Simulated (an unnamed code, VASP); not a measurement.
## KBr: VASP beside the unnamed code

```
K Br
1.0
     0.00000    3.35168    3.35168
     3.35168    0.00000    3.35168
     3.35168    3.35168    0.00000
K Br
1 1
Direct
  0.00000 0.00000 0.00000
  0.50000 0.50000 0.50000
```

Alike in both runs: functional PBE; k mesh 6 × 6 × 6; occupations gaussian, width 0.02 eV; no spin polarisation.

The unnamed code relaxed the structure, and its values are those at the end. VASP's run is a single point on that final structure, the one shown.

|  | VASP | unnamed code |
| --- | --- | --- |
| version | VASP 6.6.1 | unnamed code |
| potentials or method | VASP PAW PBE potentials, release 64 (K_sv, Br), cutoff 500 eV | scalar-relativistic, plane waves, PAW |
| valence electrons in the cell | 16 | 16 |

```tsv
	VASP	unnamed code	unnamed code less VASP
gap on the k mesh at the Fermi level (eV)	4.31	4.31	+0.001
least direct gap on the mesh (eV)	4.31	4.31	+0.001
pressure (GPa)	0.0	0.0	-0.03
```

With one functional, cell and mesh, what is left measures potentials, basis and numerics.
